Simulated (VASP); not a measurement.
# TePb (Fm-3m) in VASP: further runs

The runs below take TePb through single point, with r2SCAN+D3(BJ).

Everything below comes from runs of VASP 6.6.1. Logs are shortened: lines on timing, memory, paths and dates and some standing lists are left out, and cuts for length are marked.

## 1. The cell of the first run

The structure is cubic, space group Fm-3m (No. 225). The conventional cell has a = 6.462 Å, b = 6.462 Å, c = 6.462 Å, α = 90.00°, β = 90.00°, γ = 90.00°. Within 4.3 Å of Pb (site symmetry m-3m) lie 6 Te at 3.23 Å. Within 4.3 Å of Te (site symmetry m-3m) lie 6 Pb at 3.23 Å.

## 2. Single point, r2SCAN+D3(BJ)

POSCAR

```
TePb
1.0
    0.0000000000      3.2310000000      3.2310000000
    3.2310000000      0.0000000000      3.2310000000
    3.2310000000      3.2310000000      0.0000000000
Pb Te
1 1
Direct
    0.0000000000      0.0000000000      0.0000000000
    0.5000000000      0.5000000000      0.5000000000
```

INCAR.step1

```
PREC = Accurate
ENCUT = 520
ISMEAR = -1
SIGMA = 0.05
LREAL = False
LASPH = True
NELM = 60
NBANDS = 17
GGA = PE
ALGO = Normal
EDIFF = 1E-4
LWAVE = True
LCHARG = False
```

INCAR.step2

```
PREC = Accurate
ENCUT = 520
EDIFF = 1E-7
ISMEAR = -1
SIGMA = 0.05
LREAL = False
LASPH = True
NELM = 60
ALGO = Normal
ISIF = 2
LWAVE = False
LCHARG = False
METAGGA = R2SCAN
LMIXTAU = True
IVDW = 12
VDW_S6 = 1.0
VDW_S8 = 0.78981345
VDW_A1 = 0.49484001
VDW_A2 = 5.73083694
NBANDS = 17
ISTART = 1
```

KPOINTS

```
regular mesh
0
Gamma
  7 7 7
```

Potentials or basis: VASP PAW PBE potentials, release 64 (Pb_d, Te).

Started as:

```bash
$ cat potpaw_PBE.64/Pb_d/POTCAR potpaw_PBE.64/Te/POTCAR > POTCAR
$ cp INCAR.step1 INCAR
$ mpirun -np 1 vasp_std > vasp.out
$ cp INCAR.step2 INCAR
$ mpirun -np 1 vasp_std > vasp.out
```

OUTCAR:

```text
PREC = Accurate
   ENCUT = 520
   EDIFF = 1E-7
   ISMEAR = -1
   LREAL = False
   LASPH = True
   NELM = 60
   ISIF = 2
   METAGGA = R2SCAN
   IVDW = 12
   ISTART = 1
 IVDW          = 12

 ion  position               nearest neighbor table
   1  0.000  0.000  0.000-   2 3.23   2 3.23   2 3.23   2 3.23   2 3.23   2 3.23
   2  0.500  0.500  0.500-   1 3.23   1 3.23   1 3.23   1 3.23   1 3.23   1 3.23

  LATTYP: Found a face centered cubic cell.
 ALAT       =     6.4620000000

  Lattice vectors:

 A1 = (   0.0000000000,   3.2310000000,   3.2310000000)
 A2 = (   3.2310000000,   0.0000000000,   3.2310000000)
 A3 = (   3.2310000000,   3.2310000000,   0.0000000000)

Analysis of symmetry for initial positions (statically):
=====================================================================
 Subroutine PRICEL returns:
 Original cell was already a primitive cell.

 Routine SETGRP: Setting up the symmetry group for a
 face centered cubic supercell.

 Subroutine GETGRP returns: Found 48 space group operations
 (whereof 48 operations were pure point group operations)
 out of a pool of 48 trial point group operations.

The static configuration has the point symmetry O_h .

Analysis of symmetry for dynamics (positions and initial velocities):
=====================================================================
 Subroutine PRICEL returns:
 Original cell was already a primitive cell.

 Routine SETGRP: Setting up the symmetry group for a
 face centered cubic supercell.

 Subroutine GETGRP returns: Found 48 space group operations
 (whereof 48 operations were pure point group operations)
 out of a pool of 48 trial point group operations.

The dynamic configuration has the point symmetry O_h .

 Subroutine INISYM returns: Found 48 space group operations
 (whereof 48 operations are pure point group operations),
 and found     1 'primitive' translations

----------------------------------------------------------------------------------------

                                     Primitive cell

  volume of cell :      67.4592

  direct lattice vectors                    reciprocal lattice vectors
     0.000000000  3.231000000  3.231000000    -0.154750851  0.154750851  0.154750851
[... 75 lines left out ...]
   ISPIN  =      1    spin polarized calculation?
   LNONCOLLINEAR =      F non collinear calculations
   LSORBIT =      F    spin-orbit coupling
   LASPH  =      T    aspherical Exc in radial PAW
   ENCUT  =  520.0 eV  38.22 Ry    6.18 a.u.   8.50  8.50  8.50*2*pi/ulx,y,z
   NELM   =     60;   NELMIN=  2; NELMDL=  0     # of ELM steps
   EDIFF  = 0.1E-06   stopping-criterion for ELM
   LREAL  =      F    real-space projection
   EDIFFG = 0.1E-05   stopping-criterion for IOM
   NSW    =      0    number of steps for IOM
   IBRION =     -1    ionic relax: 0-MD 1-quasi-New 2-CG
   NFREE  =      0    steps in history (QN), initial steepest desc. (CG)
   ISIF   =      2    stress and relaxation
   ISYM   =      2    0-nonsym 1-usesym 2-fastsym
   POTIM  = 0.5000    time-step for ionic-motion
   TEBEG  =    0.0;   TEEND  =   0.0 temperature during run
   PSTRESS=    0.0 pullay stress
   NELECT =      20.0000    total number of electrons
   NUPDOWN=      -1.0000    fix difference up-down
   EMIN   =  10.00;   EMAX   =-10.00  energy-range for DOS
   EFERMI =   0.00;   METHOD = LEGACY
   ISMEAR =    -1;   SIGMA  =   0.05  broadening in eV -4-tet -1-fermi 0-gaus
   EFERMI_NEDOS =   21; number of points for ismear=-14 and -15
   IALGO  =     38    algorithm
   IMIX   =      4    mixing-type and parameters
     AMIX     =   0.40;   BMIX     =  1.00
     AMIX_MAG =   1.60;   BMIX_MAG =  1.00
  volume/ion in A,a.u.               =      33.73       227.62
  Fermi-wavevector in a.u.,A,eV,Ry     =   1.091619  2.062861 16.213147  1.191633
  Thomas-Fermi vector in A             =   2.227868
   LORBIT       =      0    0 simple, 1 ext, 2 COOP (PROOUT), +10 PAW based schemes
   METAGGA = R2SCAN    functional components
   LHFCALC =     F    Hartree Fock is set to
   AEXX    =    0.0000 exact exchange contribution
   IVDW    =    12    specifies the selected vdW correction
   LEPSILON=     F    determine dielectric tensor
   LRPA    =     F    only Hartree local field effects (RPA)
 non-spin polarized calculation
  energy-cutoff  :      520.00
  volume of cell :       67.46
 maximum number of plane-waves:      1837
 NGX is ok and might be reduce to    36

 number of electron      20.0000003 magnetization

 Free energy of the ion-electron system (eV)
  ---------------------------------------------------
  ext. energy  EPLUGINS =         0.00000000
  ---------------------------------------------------
  free energy    TOTEN  =       -82.69565230 eV

  energy without entropy =      -82.69565209  energy(sigma->0) =      -82.69565219

 E-fermi :   6.0634     XC(G=0):  -9.8165

 val. band max:        5.4275200413   @ k =   0.4286   0.0000   0.0000
 cond. band min:       6.6939976193   @ k =   0.4286   0.0000   0.0000
 fundamental gap:      1.2664775780
 Fermi energy:         6.0633576041

 k-point     1 :       0.0000    0.0000    0.0000
  band No.  band energies     occupation
      1     -11.8605      2.00000
      2     -11.8605      2.00000
      3     -11.8484      2.00000
      4     -11.8484      2.00000
      5     -11.8484      2.00000
      6      -7.0063      2.00000
[... 377 lines left out ...]
      4     -11.8368      2.00000
      5     -11.8237      2.00000
      6      -5.0950      2.00000
[... 9 lines left out ...]
     16      16.3538      0.00000
     17      16.8991      0.00000

------------------------ aborting loop because EDIFF is reached ----------------------------------------

 Edisp (eV)   -0.37798

 E8    (eV) :    -0.1459

  FORCE on cell =-STRESS in cart. coord.  units (eV):
  Direction    XX          YY          ZZ          XY          YZ          ZX
  --------------------------------------------------------------------------------------
  -------------------------------------------------------------------------------------
  Total       0.25657     0.25657     0.25657    -0.00000    -0.00000     0.00000
  in kB       6.09364     6.09364     6.09364    -0.00000    -0.00000     0.00000
  external pressure =        6.09 kB  Pullay stress =        0.00 kB

 VOLUME and BASIS-vectors are now :
 -----------------------------------------------------------------------------
  energy-cutoff  :      520.00
  volume of cell :       67.46
      direct lattice vectors                 reciprocal lattice vectors
     0.000000000  3.231000000  3.231000000    -0.154750851  0.154750851  0.154750851
     3.231000000  0.000000000  3.231000000     0.154750851 -0.154750851  0.154750851
     3.231000000  3.231000000  0.000000000     0.154750851  0.154750851 -0.154750851

 POSITION                                       TOTAL-FORCE (eV/Angst)
 -----------------------------------------------------------------------------------
      0.00000      0.00000      0.00000         0.000000      0.000000     -0.000000
      3.23100      3.23100      3.23100        -0.000000     -0.000000      0.000000
 -----------------------------------------------------------------------------------
    total drift:                               -0.000000      0.000000      0.000000

  FREE ENERGIE OF THE ION-ELECTRON SYSTEM (eV)
  ---------------------------------------------------
  free  energy   TOTEN  =       -83.0736301591 eV

  energy  without entropy=      -83.0736299419  energy(sigma->0) =      -83.07363005
```

Run time: 50 s. Hardware: 1 thread of Intel Xeon 6975P-C (Granite Rapids), shared host; peak memory 0.22 GiB.

Results:

| Property | Result |
| --- | --- |
| Free energy | -83.0736 eV |
| Pressure | 0.6 GPa |
| Dispersion energy per atom | -0.189 eV |

Levels at points of the mesh, in eV from the Fermi level:
```
           k point  band 6  band 7  band 8  band 9  band 10  band 11  band 12  band 13  band 14  band 15
(0.00, 0.00, 0.00)  -13.07   -6.18   -2.05   -2.05    -2.05     3.80     3.80     3.80     5.63     5.63
```

Caveat: this odd mesh misses L, so gap, dielectric constants and Born charges aren't listed; the PAW data sets were made with another functional, which shifts forces and pressure a little; spin-orbit coupling is left out, which moves the levels of the heavy elements.

## 3. Single point, r2SCAN+D3(BJ)

This run uses another cell than the first one, of 34.40 Å³/atom.

POSCAR

```
TePb
1.0
    0.0000000000      3.2523979746      3.2523979746
    3.2523979746      0.0000000000      3.2523979746
    3.2523979746      3.2523979746      0.0000000000
Pb Te
1 1
Direct
    0.0000000000      0.0000000000      0.0000000000
    0.5000000000      0.5000000000      0.5000000000
```

INCAR.step1

```
ALGO = Normal
EDIFF = 1E-4
ENCUT = 520
GGA = PE
ISMEAR = -1
LASPH = T
LCHARG = F
LREAL = F
LWAVE = T
NBANDS = 17
NELM = 100
PREC = Accurate
SIGMA = 0.05
```

INCAR.step2

```
ALGO = Normal
EDIFF = 1E-7
ENCUT = 520
ISIF = 2
ISMEAR = -1
ISTART = 1
IVDW = 12
LASPH = T
LCHARG = T
LELF = T
LMIXTAU = T
LREAL = F
LVHAR = T
LWAVE = F
METAGGA = R2SCAN
NBANDS = 17
NELM = 100
PREC = Accurate
SIGMA = 0.05
VDW_A1 = 0.49484001
VDW_A2 = 5.73083694
VDW_S6 = 1.0
VDW_S8 = 0.78981345
```

KPOINTS

```
k-points
0
Gamma
  7 7 7
```

Potentials or basis: VASP PAW PBE potentials, release 64 (Pb_d, Te).

Started as:

```bash
$ cat potpaw_PBE.64/Pb_d/POTCAR potpaw_PBE.64/Te/POTCAR > POTCAR
$ cp INCAR.step1 INCAR
$ mpirun -np 1 vasp_std > vasp.out
$ cp INCAR.step2 INCAR
$ mpirun -np 1 vasp_std > vasp.out
```

OUTCAR:

```text
EDIFF = 1E-7
   ENCUT = 520
   ISIF = 2
   ISMEAR = -1
   ISTART = 1
   IVDW = 12
   LASPH = T
   LREAL = F
   METAGGA = R2SCAN
   NELM = 100
   PREC = Accurate
 IVDW          = 12

 ion  position               nearest neighbor table
   1  0.000  0.000  0.000-   2 3.25   2 3.25   2 3.25   2 3.25   2 3.25   2 3.25
   2  0.500  0.500  0.500-   1 3.25   1 3.25   1 3.25   1 3.25   1 3.25   1 3.25

  LATTYP: Found a face centered cubic cell.
 ALAT       =     6.5047959492
[... 582 lines left out ...]

------------------------ aborting loop because EDIFF is reached ----------------------------------------

 Edisp (eV)   -0.37054

 E8    (eV) :    -0.1430

  FORCE on cell =-STRESS in cart. coord.  units (eV):
  Direction    XX          YY          ZZ          XY          YZ          ZX
  --------------------------------------------------------------------------------------
  -------------------------------------------------------------------------------------
  Total      -0.11833    -0.11833    -0.11833     0.00000     0.00000    -0.00000
  in kB      -2.75519    -2.75519    -2.75519     0.00000     0.00000    -0.00000
  external pressure =       -2.76 kB  Pullay stress =        0.00 kB

 VOLUME and BASIS-vectors are now :
 -----------------------------------------------------------------------------
  energy-cutoff  :      520.00
  volume of cell :       68.81
      direct lattice vectors                 reciprocal lattice vectors
     0.000000000  3.252397975  3.252397975    -0.153732724  0.153732724  0.153732724
     3.252397975  0.000000000  3.252397975     0.153732724 -0.153732724  0.153732724
     3.252397975  3.252397975  0.000000000     0.153732724  0.153732724 -0.153732724

 POSITION                                       TOTAL-FORCE (eV/Angst)
 -----------------------------------------------------------------------------------
      0.00000      0.00000      0.00000        -0.000000      0.000000      0.000000
      3.25240      3.25240      3.25240         0.000000      0.000000     -0.000000
 -----------------------------------------------------------------------------------
    total drift:                               -0.000000      0.000000      0.000000

  FREE ENERGIE OF THE ION-ELECTRON SYSTEM (eV)
  ---------------------------------------------------
  free  energy   TOTEN  =       -83.0753234892 eV

  energy  without entropy=      -83.0753233261  energy(sigma->0) =      -83.07532341
```

OUTCAR.step1:

```text
EDIFF = 1E-4
   ENCUT = 520
   GGA = PE
   ISMEAR = -1
   LASPH = T
   LREAL = F
[... 612 lines left out ...]
 -----------------------------------------------------------------------------------
      0.00000      0.00000      0.00000         0.000000      0.000000     -0.000000
      3.25240      3.25240      3.25240         0.000000      0.000000      0.000000
 -----------------------------------------------------------------------------------
    total drift:                               -0.000000      0.000000      0.000000

  FREE ENERGIE OF THE ION-ELECTRON SYSTEM (eV)
  ---------------------------------------------------
  free  energy   TOTEN  =        -7.5164898965 eV

  energy  without entropy=       -7.5164878870  energy(sigma->0) =       -7.51648889
```

OSZICAR.step1:

```text
N       E                     dE             d eps       ncg     rms          rms(c)
DAV:   1     0.153639090252E+03    0.15364E+03   -0.91384E+03   680   0.112E+03
DAV:   2     0.310040841409E+01   -0.15054E+03   -0.14620E+03   699   0.297E+02
DAV:   3    -0.734637898948E+01   -0.10447E+02   -0.10384E+02   897   0.849E+01
DAV:   4    -0.763390425788E+01   -0.28753E+00   -0.28736E+00   854   0.159E+01
DAV:   5    -0.764582841678E+01   -0.11924E-01   -0.11924E-01   994   0.299E+00    0.318E+00
DAV:   6    -0.751782335589E+01    0.12801E+00   -0.28595E-01   996   0.363E+00    0.197E+00
DAV:   7    -0.751453622185E+01    0.32871E-02   -0.85639E-02   812   0.140E+00    0.905E-01
DAV:   8    -0.751659537812E+01   -0.20592E-02   -0.99201E-03   814   0.995E-01    0.148E-01
DAV:   9    -0.751646433636E+01    0.13104E-03   -0.14977E-03   979   0.395E-01    0.666E-02
DAV:  10    -0.751648989648E+01   -0.25560E-04   -0.17807E-04   700   0.104E-01
   1 F= -.75164899E+01 E0= -.75164889E+01  d E =-.200952E-05
```

Run time: 47 s. Hardware: 1 thread of Intel Xeon 6975P-C (Granite Rapids), shared host; peak memory 0.23 GiB.

What came out:

```
Free energy                : -83.0753 eV
Pressure                   : -0.3 GPa
Dispersion energy per atom : -0.185 eV
```

Levels at points of the mesh, in eV from the Fermi level:
```tsv
k point	band 8	band 9	band 10	band 11	band 12	band 13
(0.00, 0.00, 0.00)	-1.98	-1.98	-1.98	3.76	3.76	3.76
```

Caveat: this odd mesh misses L, so gap, dielectric constants and Born charges aren't listed; the PAW data sets were made with another functional, which shifts forces and pressure a little; spin-orbit coupling is left out, which moves the levels of the heavy elements.

[end of part 1 of 2]
